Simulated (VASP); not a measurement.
# Ag in VASP: single point with PBE+D3(BJ)

Aim: the single point of Ag with PBE+D3(BJ).

Everything below comes from runs of VASP 6.6.1. Logs are shortened: lines on timing, memory, paths and dates and some standing lists are left out, and cuts for length are marked.

**1. The cell of the first run**

The cell holds a slab with vacuum, 4 atoms: a = 2.902 Å, b = 2.902 Å, c = 29.618 Å, α = 90.00°, β = 90.00°, γ = 120.00°.

**2. Single point, PBE+D3(BJ)**

Contents of INCAR:

```
PREC     = Accurate       # precision mode
ENCUT    = 400            # plane-wave cutoff, eV
EDIFF    = 1E-6           # SCF threshold, eV
ISMEAR   = 1              # smearing method
SIGMA    = 0.1            # smearing width, eV
LREAL    = False          # projectors in reciprocal space
LASPH    = True           # aspherical terms in the spheres
NELM     = 120            # most SCF steps
ALGO     = Normal         # electronic algorithm
ISIF     = 2              # what is computed and relaxed
LWAVE    = False          # write WAVECAR
LCHARG   = False          # write CHGCAR
LDIPOL   = True         
IDIPOL   = 3            
DIPOL    = 0.5 0.5 0.664
GGA      = PE             # functional
IVDW     = 12             # dispersion correction
NBANDS   = 30             # bands
GGA_COMPAT= False        
NELMDL   = -8
```

Contents of KPOINTS:

```
Automatic mesh
0
Gamma
  15 15 1
```

Contents of POSCAR:

```
Ag
1.0
    1.4511908809      2.5135363372      0.0000000000
   -2.9023817618      0.0000000000      0.0000000000
    0.0000000000      0.0000000000     29.6181978328
Ag
4
Direct
    0.6666666667      0.3333333333      0.5461262294
    0.3333333333      0.6666666667      0.6245548709
    0.0000000000      1.0000000000      0.7037002836
    0.6666666667      0.3333333333      0.7830934693
```

Potentials or basis: VASP PAW PBE potentials, release 64 (Ag).

Started as:

```sh
$ cat potpaw_PBE.64/Ag/POTCAR > POTCAR
$ mpirun -np 1 vasp_std > vasp.out
```

OUTCAR:

```text
PREC = Accurate
   ENCUT = 400
   EDIFF = 1E-6
   ISMEAR = 1
   LREAL = False
   LASPH = True
   NELM = 120
   ISIF = 2
   GGA = PE
   IVDW = 12
   NELMDL = -8
 IVDW          = 12

 ion  position               nearest neighbor table
   1  0.667  0.333  0.546-   2 2.86   2 2.86   2 2.86
   2  0.333  0.667  0.625-   1 2.86   1 2.86   1 2.86   3 2.88   3 2.88   3 2.88
   3  0.000  0.000  0.704-   2 2.88   2 2.88   2 2.88   4 2.89   4 2.89   4 2.89
   4  0.667  0.333  0.783-   3 2.89   3 2.89   3 2.89

  LATTYP: Found a hexagonal cell.
 ALAT       =     2.9023817618
 C/A-ratio  =    10.2047905009

  Lattice vectors:

 A1 = (   1.4511908809,   2.5135363372,   0.0000000000)
 A2 = (  -2.9023817618,   0.0000000000,   0.0000000000)
 A3 = (   0.0000000000,   0.0000000000,  29.6181978328)

Analysis of symmetry for initial positions (statically):
=====================================================================
 Subroutine PRICEL returns:
 Original cell was already a primitive cell.

 Routine SETGRP: Setting up the symmetry group for a
 hexagonal supercell.

 Subroutine GETGRP returns: Found  6 space group operations
 (whereof  6 operations were pure point group operations)
 out of a pool of 24 trial point group operations.

The static configuration has the point symmetry C_3v.

Analysis of symmetry for dynamics (positions and initial velocities):
=====================================================================
 Subroutine PRICEL returns:
 Original cell was already a primitive cell.

 Routine SETGRP: Setting up the symmetry group for a
 hexagonal supercell.

 Subroutine GETGRP returns: Found  6 space group operations
 (whereof  6 operations were pure point group operations)
 out of a pool of 24 trial point group operations.

The dynamic configuration has the point symmetry C_3v.

 Subroutine INISYM returns: Found  6 space group operations
 (whereof  6 operations are pure point group operations),
 and found     1 'primitive' translations

----------------------------------------------------------------------------------------

                                     Primitive cell

  volume of cell :     216.0719

  direct lattice vectors                    reciprocal lattice vectors
     1.451190881  2.513536337  0.000000000     0.000000000  0.397845850  0.000000000
    -2.902381762  0.000000000  0.000000000    -0.344544613  0.198922925  0.000000000
     0.000000000  0.000000000 29.618197833     0.000000000  0.000000000  0.033763027

  length of vectors
     2.902381762  2.902381762 29.618197833     0.397845850  0.397845850  0.033763027

  position of ions in fractional coordinates (direct lattice)
     0.666666667  0.333333333  0.546126229
     0.333333333  0.666666667  0.624554871
     0.000000000  0.000000000  0.703700284
     0.666666667  0.333333333  0.783093469

  ion indices of the primitive-cell ions
   primitive index   ion index
                 1           1
                 2           2
                 3           3
                 4           4

----------------------------------------------------------------------------------------

 KPOINTS: Automatic mesh

Automatic generation of k-mesh.
 Grid dimensions read from file:
 generate k-points for:   15   15    1

 Generating k-lattice:

  Cartesian coordinates                     Fractional coordinates (reciprocal lattice)
     0.000000000  0.026523057  0.000000000     0.066666667  0.000000000  0.000000000
    -0.022969641  0.013261528  0.000000000     0.000000000  0.066666667  0.000000000
     0.000000000  0.000000000  0.033763027     0.000000000  0.000000000  1.000000000

  Length of vectors
     0.026523057  0.026523057  0.033763027

  Shift w.r.t. Gamma in fractional coordinates (k-lattice)
     0.000000000  0.000000000  0.000000000

 Subroutine IBZKPT returns following result:
 ===========================================

 Found     27 irreducible k-points:

 Following reciprocal coordinates:
            Coordinates               Weight
  0.000000  0.000000  0.000000      1.000000
  0.066667  0.000000  0.000000      6.000000
  0.133333  0.000000  0.000000      6.000000
  0.200000  0.000000  0.000000      6.000000
  0.266667  0.000000  0.000000      6.000000
  0.333333  0.000000  0.000000      6.000000
[... 16 lines left out ...]
  0.333333  0.200000  0.000000     12.000000
  0.400000  0.200000  0.000000      6.000000
 [... further k-points ...]
   k-points           NKPTS =     27   k-points in BZ     NKDIM =     27   number of bands    NBANDS=     30
   number of dos      NEDOS =    301   number of ions     NIONS =      4
   total plane-waves  NPLWV =  78400
   dimension x,y,z NGX =    20 NGY =   20 NGZ =  196
   dimension x,y,z NGXF=    40 NGYF=   40 NGZF=  392
   ions per type =               4
   NGX,Y,Z   is equivalent  to a cutoff of  11.46, 11.46, 11.00 a.u.
   NGXF,Y,Z  is equivalent  to a cutoff of  22.91, 22.91, 22.00 a.u.
 SYSTEM =  unknown system
   PREC   = accura    normal or accurate (medium, high low for compatibility)
   ISTART =      0    job   : 0-new  1-cont  2-samecut
   ICHARG =      2    charge: 1-file 2-atom 10-const
   ISPIN  =      1    spin polarized calculation?
   LNONCOLLINEAR =      F non collinear calculations
   LSORBIT =      F    spin-orbit coupling
   LASPH  =      T    aspherical Exc in radial PAW
   ENCUT  =  400.0 eV  29.40 Ry    5.42 a.u.   4.73  4.73 48.30*2*pi/ulx,y,z
   NELM   =    120;   NELMIN=  2; NELMDL= -8     # of ELM steps
   EDIFF  = 0.1E-05   stopping-criterion for ELM
   LREAL  =      F    real-space projection
   EDIFFG = 0.1E-04   stopping-criterion for IOM
   NSW    =      0    number of steps for IOM
   IBRION =     -1    ionic relax: 0-MD 1-quasi-New 2-CG
   NFREE  =      0    steps in history (QN), initial steepest desc. (CG)
   ISIF   =      2    stress and relaxation
   ISYM   =      2    0-nonsym 1-usesym 2-fastsym
   POTIM  = 0.5000    time-step for ionic-motion
   TEBEG  =    0.0;   TEEND  =   0.0 temperature during run
   PSTRESS=    0.0 pullay stress
   NELECT =      44.0000    total number of electrons
   NUPDOWN=      -1.0000    fix difference up-down
   EMIN   =  10.00;   EMAX   =-10.00  energy-range for DOS
   EFERMI =   0.00;   METHOD = LEGACY
   ISMEAR =     1;   SIGMA  =   0.10  broadening in eV -4-tet -1-fermi 0-gaus
   EFERMI_NEDOS =   21; number of points for ismear=-14 and -15
   IALGO  =     38    algorithm
   IMIX   =      4    mixing-type and parameters
     AMIX     =   0.40;   BMIX     =  1.00
     AMIX_MAG =   1.60;   BMIX_MAG =  1.00
  volume/ion in A,a.u.               =      54.02       364.53
  Fermi-wavevector in a.u.,A,eV,Ry     =   0.963148  1.820085 12.621495  0.927654
  Thomas-Fermi vector in A             =   2.092668
   LORBIT       =      0    0 simple, 1 ext, 2 COOP (PROOUT), +10 PAW based schemes
   GGA     = PE    functional components
   LHFCALC =     F    Hartree Fock is set to
   AEXX    =    0.0000 exact exchange contribution
   IVDW    =    12    specifies the selected vdW correction
   LEPSILON=     F    determine dielectric tensor
   LRPA    =     F    only Hartree local field effects (RPA)
 non-spin polarized calculation
 Methfessel and Paxton  Order N= 1 SIGMA  =   0.10
  energy-cutoff  :      400.00
  volume of cell :      216.07
 maximum number of plane-waves:      3949
 NGX is ok and might be reduce to    20

 dipolmoment           0.000000      0.000000     -0.003215 electrons x Angstroem

 number of electron      43.9999991 magnetization

 dipolmoment           0.000000      0.000000      0.000552 electrons x Angstroem

 Free energy of the ion-electron system (eV)
  ---------------------------------------------------
  ext. energy  EPLUGINS =         0.00000000
  ---------------------------------------------------
  free energy    TOTEN  =       -10.16534526 eV

  energy without entropy =      -10.16364637  energy(sigma->0) =      -10.16477897

 E-fermi :  -0.2912     XC(G=0):  -4.4490

 val. band max:       -0.3805759964   @ k =   0.4000   0.0667   0.0000
 cond. band min:      -0.2772385623   @ k =   0.2000   0.2000   0.0000
 fundamental gap:      0.1033374342
 Fermi energy:        -0.2911802548

 k-point     1 :       0.0000    0.0000    0.0000
  band No.  band energies     occupation
      1      -7.7941      2.00000
      2      -6.8858      2.00000
      3      -6.5696      2.00000
      4      -6.3917      2.00000
      5      -5.2019      2.00000
      6      -5.2019      2.00000
[... 22 lines left out ...]
     29       4.6929      0.00000
     30       5.7424      0.00000

 k-point     2 :       0.0667    0.0000    0.0000
  band No.  band energies     occupation
      1      -7.6746      2.00000
      2      -6.7831      2.00000
      3      -6.4828      2.00000
      4      -6.3034      2.00000
      5      -5.2662      2.00000
      6      -5.2359      2.00000
[... 22 lines left out ...]
     29       4.7876      0.00000
     30       5.8469      0.00000

 k-point     3 :       0.1333    0.0000    0.0000
  band No.  band energies     occupation
      1      -7.3372      2.00000
      2      -6.5190      2.00000
      3      -6.2502      2.00000
      4      -6.0799      2.00000
      5      -5.4432      2.00000
      6      -5.3270      2.00000
[... 22 lines left out ...]
     29       5.0738      0.00000
     30       6.1593      0.00000

 k-point     4 :       0.2000    0.0000    0.0000
  band No.  band energies     occupation
      1      -6.8736      2.00000
      2      -6.2779      2.00000
      3      -6.0313      2.00000
      4      -5.8539      2.00000
      5      -5.5897      2.00000
      6      -5.4126      2.00000
[... 22 lines left out ...]
     29       5.5584      0.00000
     30       6.6534      0.00000

 k-point     5 :       0.2667    0.0000    0.0000
  band No.  band energies     occupation
      1      -6.5271      2.00000
      2      -6.2888      2.00000
      3      -6.0711      2.00000
      4      -5.8702      2.00000
      5      -5.6992      2.00000
      6      -5.4944      2.00000
[... 22 lines left out ...]
     29       6.2491      0.00000
     30       7.3387      0.00000
[... 526 lines left out ...]
     29       7.3640      0.00000
     30       7.7604      0.00000

 k-point    22 :       0.2667    0.2000    0.0000
  band No.  band energies     occupation
      1      -6.2167      2.00000
      2      -6.1559      2.00000
      3      -6.0309      2.00000
      4      -5.7750      2.00000
      5      -5.5780      2.00000
      6      -5.5527      2.00000
[... 22 lines left out ...]
     29       7.2667      0.00000
     30       7.8395      0.00000

 k-point    23 :       0.3333    0.2000    0.0000
  band No.  band energies     occupation
      1      -6.3078      2.00000
      2      -6.1685      2.00000
      3      -6.1007      2.00000
      4      -5.8127      2.00000
      5      -5.6249      2.00000
      6      -5.5974      2.00000
[... 22 lines left out ...]
     29       7.2642      0.00000
     30       7.9742      0.00000

 k-point    24 :       0.4000    0.2000    0.0000
  band No.  band energies     occupation
      1      -6.3420      2.00000
      2      -6.1702      2.00000
      3      -6.1276      2.00000
      4      -5.8129      2.00000
      5      -5.6788      2.00000
      6      -5.6138      2.00000
[... 22 lines left out ...]
     29       6.8657      0.00000
     30       7.7333      0.00000

 [... further k-points ...]

------------------------ aborting loop because EDIFF is reached ----------------------------------------

 vacuum level on the upper side and lower side of the slab       (xc-potential included)        -0.008        -0.021

 Edisp (eV)   -1.78485

 E8    (eV) :    -0.8076

  FORCE on cell =-STRESS in cart. coord.  units (eV):
  Direction    XX          YY          ZZ          XY          YZ          ZX
  --------------------------------------------------------------------------------------
  -------------------------------------------------------------------------------------
  Total      -1.52938    -1.52938    -0.11173    -0.00000     0.00000     0.00000
  in kB     -11.34039   -11.34039    -0.82844    -0.00000     0.00000     0.00000
  external pressure =       -7.84 kB  Pullay stress =        0.00 kB

 VOLUME and BASIS-vectors are now :
 -----------------------------------------------------------------------------
  energy-cutoff  :      400.00
  volume of cell :      216.07
      direct lattice vectors                 reciprocal lattice vectors
     1.451190881  2.513536337  0.000000000     0.000000000  0.397845850  0.000000000
    -2.902381762  0.000000000  0.000000000    -0.344544613  0.198922925  0.000000000
     0.000000000  0.000000000 29.618197833     0.000000000  0.000000000  0.033763027

 POSITION                                       TOTAL-FORCE (eV/Angst)
 -----------------------------------------------------------------------------------
      0.00000      1.67569     16.17527        -0.000000     -0.000000     -0.068256
     -1.45119      0.83785     18.49819         0.000000      0.000000      0.069671
      0.00000      0.00000     20.84233        -0.000000     -0.000000      0.027020
      0.00000      1.67569     23.19382         0.000000     -0.000000     -0.028434
 -----------------------------------------------------------------------------------
    total drift:                               -0.000000      0.000000     -0.000628

  FREE ENERGIE OF THE ION-ELECTRON SYSTEM (eV)
  ---------------------------------------------------
  free  energy   TOTEN  =       -11.9501982854 eV

  energy  without entropy=      -11.9484993975  energy(sigma->0) =      -11.94963199

 vacuum level on the upper side and lower side of the slab         4.053         4.042
```

It took 3 min on 1 thread of Intel Xeon (Emerald Rapids), shared host; peak memory 0.3 GiB.

Results:

```
Free energy                : -11.9502 eV
Largest force              : 0.070 eV/Å
Band gap on the k mesh     : zero (bands 22 and 23 overlap by 6.48 eV)
Dispersion energy per atom : -0.446 eV
```

Forces in eV/Å, atoms in the order of the input:
```
Ag   0.000  0.000 -0.068
Ag   0.000  0.000  0.070
Ag   0.000  0.000  0.027
Ag   0.000  0.000 -0.028
```

The gap in the log of VASP goes by the Fermi energy; the results here count the filled bands.